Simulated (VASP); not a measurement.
# MnCu2 (P6/mmm) in VASP: single point with PBE

Aim: the single point of MnCu2 with PBE.

Everything below comes from runs of VASP 6.6.1. Logs are shortened: lines on timing, memory, paths and dates and some standing lists are left out, and cuts for length are marked.

**1. The cell of the first run**

The structure is hexagonal, space group P6/mmm (No. 191). The conventional cell has a = 2.529 Å, b = 2.529 Å, c = 7.368 Å, α = 90.00°, β = 90.00°, γ = 120.00°. Mn (site symmetry 6/mmm) has 2 Cu at 2.45 Å and 6 Mn at 2.53 Å within 3.2 Å. Cu (site symmetry 6mm) has 1 Mn at 2.45 Å and 7 Cu at 2.47 to 2.53 Å within 3.2 Å.

The cell was generated, and may not be a known phase.

**2. Single point, PBE, collinear spin, ferromagnetic start**

INCAR

```
SYSTEM = MnCu2
ALGO = Normal
EDIFF = 1E-6
ENCUT = 600
GGA = PE
GGA_COMPAT = .False.
ISIF = 2
ISMEAR = 0
ISPIN = 2
LASPH = .True.
LCHARG = .True.
LELF = .True.
LMAXMIX = 4
LORBIT = 11
LREAL = .False.
LVHAR = .True.
LWAVE = .False.
MAGMOM = 4 0 0
NBANDS = 28
NELM = 200
PREC = Accurate
SIGMA = 0.1
```

KPOINTS

```
k-points
0
Gamma
  12 12 4
  0 0 0
```

POSCAR

```
MnCu2
1.0
    2.5292137270     -0.0000000030      0.0000000000
   -1.2646068609      2.1903633407      0.0000000000
    0.0000000000      0.0000000000      7.3682054688
Mn Cu
1 2
Direct
    0.0000000000      0.0000000000      0.5000000000
    0.0000000000      0.0000000000      0.1675224866
    0.0000000000      0.0000000000      0.8324775134
```

Potentials or basis: VASP PAW PBE potentials, release 64 (Mn_pv, Cu).

On the command line:

```console
$ cat potpaw_PBE.64/Mn_pv/POTCAR potpaw_PBE.64/Cu/POTCAR > POTCAR
$ mpirun -np 1 vasp_std > vasp.out
```

OUTCAR:

```text
SYSTEM = MnCu2
   EDIFF = 1E-6
   ENCUT = 600
   GGA = PE
   ISIF = 2
   ISMEAR = 0
   ISPIN = 2
   LASPH = .True.
   LORBIT = 11
   LREAL = .False.
   NELM = 200
   PREC = Accurate

 ion  position               nearest neighbor table
   1  0.000  0.000  0.500-   2 2.45   3 2.45
   2  0.000  0.000  0.168-   1 2.45   3 2.47
   3  0.000  0.000  0.832-   1 2.45   2 2.47

  LATTYP: Found a hexagonal cell.
 ALAT       =     2.5292137270
 C/A-ratio  =     2.9132395535

  Lattice vectors:

 A1 = (   2.5292137270,  -0.0000000030,   0.0000000000)
 A2 = (  -1.2646068609,   2.1903633407,   0.0000000000)
 A3 = (   0.0000000000,   0.0000000000,   7.3682054688)

Analysis of symmetry for initial positions (statically):
=====================================================================
 Subroutine PRICEL returns:
 Original cell was already a primitive cell.

 Routine SETGRP: Setting up the symmetry group for a
 hexagonal supercell.

 Subroutine GETGRP returns: Found 24 space group operations
 (whereof 24 operations were pure point group operations)
 out of a pool of 24 trial point group operations.

The static configuration has the point symmetry D_6h.

Analysis of symmetry for dynamics (positions and initial velocities):
=====================================================================
 Subroutine PRICEL returns:
 Original cell was already a primitive cell.

 Routine SETGRP: Setting up the symmetry group for a
 hexagonal supercell.

 Subroutine GETGRP returns: Found 24 space group operations
 (whereof 24 operations were pure point group operations)
 out of a pool of 24 trial point group operations.

The dynamic configuration has the point symmetry D_6h.

Analysis of structural, dynamic, and magnetic symmetry:
=====================================================================
 Subroutine PRICEL returns:
 Original cell was already a primitive cell.

 Routine SETGRP: Setting up the symmetry group for a
 hexagonal supercell.

 Subroutine GETGRP returns: Found 24 space group operations
 (whereof 24 operations were pure point group operations)
 out of a pool of 24 trial point group operations.

The overall configuration has the point symmetry D_6h.

 Subroutine INISYM returns: Found 24 space group operations
 (whereof 24 operations are pure point group operations),
 and found     1 'primitive' translations

----------------------------------------------------------------------------------------

                                     Primitive cell

  volume of cell :      40.8191

  direct lattice vectors                    reciprocal lattice vectors
     2.529213727 -0.000000003  0.000000000     0.395379793  0.228272629  0.000000000
    -1.264606861  2.190363341  0.000000000     0.000000001  0.456545260  0.000000000
     0.000000000  0.000000000  7.368205469     0.000000000  0.000000000  0.135718257

  length of vectors
     2.529213727  2.529213727  7.368205469     0.456545260  0.456545260  0.135718257

  position of ions in fractional coordinates (direct lattice)
     0.000000000  0.000000000  0.500000000
     0.000000000  0.000000000  0.167522487
     0.000000000  0.000000000  0.832477513

  ion indices of the primitive-cell ions
   primitive index   ion index
                 1           1
                 2           2
                 3           3

----------------------------------------------------------------------------------------

 KPOINTS: k-points

Automatic generation of k-mesh.
 Grid dimensions read from file:
 generate k-points for:   12   12    4

 Generating k-lattice:

  Cartesian coordinates                     Fractional coordinates (reciprocal lattice)
     0.032948316  0.019022719  0.000000000     0.083333333  0.000000000  0.000000000
     0.000000000  0.038045438  0.000000000     0.000000000  0.083333333  0.000000000
     0.000000000  0.000000000  0.033929564     0.000000000  0.000000000  0.250000000

  Length of vectors
     0.038045438  0.038045438  0.033929564

  Shift w.r.t. Gamma in fractional coordinates (k-lattice)
     0.000000000  0.000000000  0.000000000

 Subroutine IBZKPT returns following result:
 ===========================================

 Found     57 irreducible k-points:

 Following reciprocal coordinates:
            Coordinates               Weight
  0.000000  0.000000  0.000000      1.000000
  0.083333  0.000000  0.000000      6.000000
  0.166667  0.000000  0.000000      6.000000
  0.250000  0.000000  0.000000      6.000000
  0.333333  0.000000  0.000000      6.000000
  0.416667  0.000000  0.000000      6.000000
[... 16 lines left out ...]
  0.250000  0.000000  0.250000     12.000000
  0.333333  0.000000  0.250000     12.000000
 [... further k-points ...]
   k-points           NKPTS =     57   k-points in BZ     NKDIM =     57   number of bands    NBANDS=     28
   number of dos      NEDOS =    301   number of ions     NIONS =      3
   total plane-waves  NPLWV =  24000
   dimension x,y,z NGX =    20 NGY =   20 NGZ =   60
   dimension x,y,z NGXF=    40 NGYF=   40 NGZF=  120
   ions per type =               1   2
   NGX,Y,Z   is equivalent  to a cutoff of  13.15, 13.15, 13.54 a.u.
   NGXF,Y,Z  is equivalent  to a cutoff of  26.29, 26.29, 27.08 a.u.
 SYSTEM =  MnCu2
   PREC   = accura    normal or accurate (medium, high low for compatibility)
   ISTART =      0    job   : 0-new  1-cont  2-samecut
   ICHARG =      2    charge: 1-file 2-atom 10-const
   ISPIN  =      2    spin polarized calculation?
   LNONCOLLINEAR =      F non collinear calculations
   LSORBIT =      F    spin-orbit coupling
   LASPH  =      T    aspherical Exc in radial PAW
   ENCUT  =  600.0 eV  44.10 Ry    6.64 a.u.   5.05  5.05 14.72*2*pi/ulx,y,z
   NELM   =    200;   NELMIN=  2; NELMDL= -5     # of ELM steps
   EDIFF  = 0.1E-05   stopping-criterion for ELM
   LREAL  =      F    real-space projection
   EDIFFG = 0.1E-04   stopping-criterion for IOM
   NSW    =      0    number of steps for IOM
   IBRION =     -1    ionic relax: 0-MD 1-quasi-New 2-CG
   NFREE  =      0    steps in history (QN), initial steepest desc. (CG)
   ISIF   =      2    stress and relaxation
   ISYM   =      2    0-nonsym 1-usesym 2-fastsym
   POTIM  = 0.5000    time-step for ionic-motion
   TEBEG  =    0.0;   TEEND  =   0.0 temperature during run
   PSTRESS=    0.0 pullay stress
   NELECT =      35.0000    total number of electrons
   NUPDOWN=      -1.0000    fix difference up-down
   EMIN   =  10.00;   EMAX   =-10.00  energy-range for DOS
   EFERMI =   0.00;   METHOD = LEGACY
   ISMEAR =     0;   SIGMA  =   0.10  broadening in eV -4-tet -1-fermi 0-gaus
   EFERMI_NEDOS =   21; number of points for ismear=-14 and -15
   IALGO  =     38    algorithm
   IMIX   =      4    mixing-type and parameters
     AMIX     =   0.40;   BMIX     =  1.00
     AMIX_MAG =   1.60;   BMIX_MAG =  1.00
  volume/ion in A,a.u.               =      13.61        91.82
  Fermi-wavevector in a.u.,A,eV,Ry     =   1.555284  2.939061 32.911246  2.418908
  Thomas-Fermi vector in A             =   2.659247
   LORBIT       =     11    0 simple, 1 ext, 2 COOP (PROOUT), +10 PAW based schemes
   GGA     = PE    functional components
   LHFCALC =     F    Hartree Fock is set to
   AEXX    =    0.0000 exact exchange contribution
   IVDW    =     0    specifies the selected vdW correction
   LEPSILON=     F    determine dielectric tensor
   LRPA    =     F    only Hartree local field effects (RPA)
 spin polarized calculation
 Gauss-broadening in eV      SIGMA  =   0.10
  energy-cutoff  :      600.00
  volume of cell :       40.82
 maximum number of plane-waves:      1392
   NGX = 11   NGY = 11   NGZ = 29

 number of electron      35.0000031 magnetization       3.3337899

 Free energy of the ion-electron system (eV)
  ---------------------------------------------------
  ext. energy  EPLUGINS =         0.00000000
  ---------------------------------------------------
  free energy    TOTEN  =       -15.00053615 eV

  energy without entropy =      -14.99484103  energy(sigma->0) =      -14.99768859

 E-fermi :   6.6671     XC(G=0): -12.0848

 val. band max:        6.6579466826   @ k =   0.4167   0.0000   0.5000
 cond. band min:       6.6793580734   @ k =   0.3333   0.0000   0.0000
 fundamental gap:      0.0214113907
 Fermi energy:         6.6670635074

 spin component 1

 k-point     1 :       0.0000    0.0000    0.0000
  band No.  band energies     occupation
      1     -42.5570      1.00000
      2     -42.2026      1.00000
      3     -42.2026      1.00000
      4      -1.5875      1.00000
      5       0.7856      1.00000
      6       1.0523      1.00000
[... 20 lines left out ...]
     27      29.6879      0.00000
     28      29.6879      0.00000

 k-point     2 :       0.0833    0.0000    0.0000
  band No.  band energies     occupation
      1     -42.5526      1.00000
      2     -42.2340      1.00000
      3     -42.2100      1.00000
      4      -1.3545      1.00000
      5       0.9765      1.00000
      6       1.2646      1.00000
[... 20 lines left out ...]
     27      28.0460      0.00000
     28      28.1436      0.00000

 k-point     3 :       0.1667    0.0000    0.0000
  band No.  band energies     occupation
      1     -42.5406      1.00000
      2     -42.3194      1.00000
      3     -42.2301      1.00000
      4      -0.6774      1.00000
      5       1.4873      1.00000
      6       1.8117      1.00000
[... 616 lines left out ...]
      3     -42.2574      1.00000
      4       0.5107      1.00000
      5       1.5917      1.00000
      6       2.6792      1.00000
[... 20 lines left out ...]
     27      23.1544      0.00000
     28      24.4015      0.00000

 k-point    24 :       0.3333    0.0000    0.2500
  band No.  band energies     occupation
      1     -42.5494      1.00000
      2     -42.5078      1.00000
      3     -42.2846      1.00000
      4       1.5831      1.00000
      5       2.2377      1.00000
      6       2.5763      1.00000
[... 20 lines left out ...]
     27      22.9617      0.00000
     28      23.3784      0.00000

 [... further k-points ...]

 spin component 2

 k-point     1 :       0.0000    0.0000    0.0000
  band No.  band energies     occupation
      1     -39.0708      1.00000
      2     -39.0608      1.00000
      3     -39.0608      1.00000
      4      -1.4116      1.00000
      5       0.7919      1.00000
      6       1.7627      1.00000
[... 20 lines left out ...]
     27      29.9420      0.00000
     28      29.9420      0.00000

 k-point     2 :       0.0833    0.0000    0.0000
  band No.  band energies     occupation
      1     -39.0956      1.00000
      2     -39.0689      1.00000
      3     -39.0658      1.00000
      4      -1.1790      1.00000
      5       0.9960      1.00000
      6       1.9451      1.00000
[... 20 lines left out ...]
     27      28.3546      0.00000
     28      28.4190      0.00000

 k-point     3 :       0.1667    0.0000    0.0000
  band No.  band energies     occupation
      1     -39.1900      1.00000
      2     -39.0907      1.00000
      3     -39.0522      1.00000
      4      -0.5005      1.00000
      5       1.5619      1.00000
      6       2.3808      1.00000
[... 616 lines left out ...]
      3     -39.0336      1.00000
      4       0.6794      1.00000
      5       1.8820      1.00000
      6       2.9879      1.00000
[... 20 lines left out ...]
     27      23.6319      0.00000
     28      24.5778      0.00000

 k-point    24 :       0.3333    0.0000    0.2500
  band No.  band energies     occupation
      1     -39.4437      1.00000
      2     -39.1502      1.00000
      3     -39.0149      1.00000
      4       1.7834      1.00000
      5       2.5556      1.00000
      6       2.8955      1.00000
[... 20 lines left out ...]
     27      23.1441      0.00000
     28      23.9626      0.00000

 [... further k-points ...]

------------------------ aborting loop because EDIFF is reached ----------------------------------------

  FORCE on cell =-STRESS in cart. coord.  units (eV):
  Direction    XX          YY          ZZ          XY          YZ          ZX
  --------------------------------------------------------------------------------------
  -------------------------------------------------------------------------------------
  Total        0.0688411      0.0688411      0.0575230      0.0000000     -0.0000000     -0.0000000
  in kB        2.7020600      2.7020600      2.2578153      0.0000000     -0.0000000     -0.0000000
  external PRESSURE =       2.5539785 kB  Pullay stress =       0.0000000 kB

 VOLUME and BASIS-vectors are now :
 -----------------------------------------------------------------------------
  energy-cutoff  :      600.00
  volume of cell :       40.82
      direct lattice vectors                 reciprocal lattice vectors
     2.529213727 -0.000000003  0.000000000     0.395379793  0.228272629  0.000000000
    -1.264606861  2.190363341  0.000000000     0.000000001  0.456545260  0.000000000
     0.000000000  0.000000000  7.368205469     0.000000000  0.000000000  0.135718257

 POSITION                                       TOTAL-FORCE (eV/Angst)
 -----------------------------------------------------------------------------------
      0.00000      0.00000      3.68410         0.000000     -0.000000      0.000000
      0.00000      0.00000      1.23434         0.000000     -0.000000      0.006566
      0.00000      0.00000      6.13387        -0.000000      0.000000     -0.006566
 -----------------------------------------------------------------------------------
    total drift:                               -0.000000      0.000000      0.000000

  FREE ENERGIE OF THE ION-ELECTRON SYSTEM (eV)
  ---------------------------------------------------
  free  energy   TOTEN  =       -15.0005361474 eV

  energy  without entropy=      -14.9948410337  energy(sigma->0) =      -14.99768859

 total charge

# of ion       s       p       d       tot
------------------------------------------
    1        0.373   6.241   5.084  11.698
    2        0.451   0.323   9.177   9.951
    3        0.451   0.323   9.177   9.951
--------------------------------------------------
tot          1.275   6.888  23.438  31.600

 magnetization (x)

# of ion       s       p       d       tot
------------------------------------------
    1        0.015   0.050   3.029   3.094
    2       -0.001  -0.006   0.062   0.055
    3       -0.001  -0.006   0.062   0.055
--------------------------------------------------
tot          0.012   0.039   3.153   3.204
```

It took 3 min on 1 thread of Oxide Virtual Turin-like, shared host; peak memory 0.22 GiB.

Results:

```
Free energy                                           : -15.0005 eV
Pressure                                              : 0.3 GPa
Largest force                                         : 0.007 eV/Å
Net moment                                            : 3.33 μB per cell
Site moments                                          : Mn +3.09; Cu +0.06 μB
Valence electrons inside the program's atomic spheres : Mn 11.70; Cu 9.95
```

Forces in eV/Å, atoms in the order of the input:
```
Mn   0.000  0.000  0.000
Cu   0.000  0.000  0.007
Cu   0.000  0.000 -0.007
```
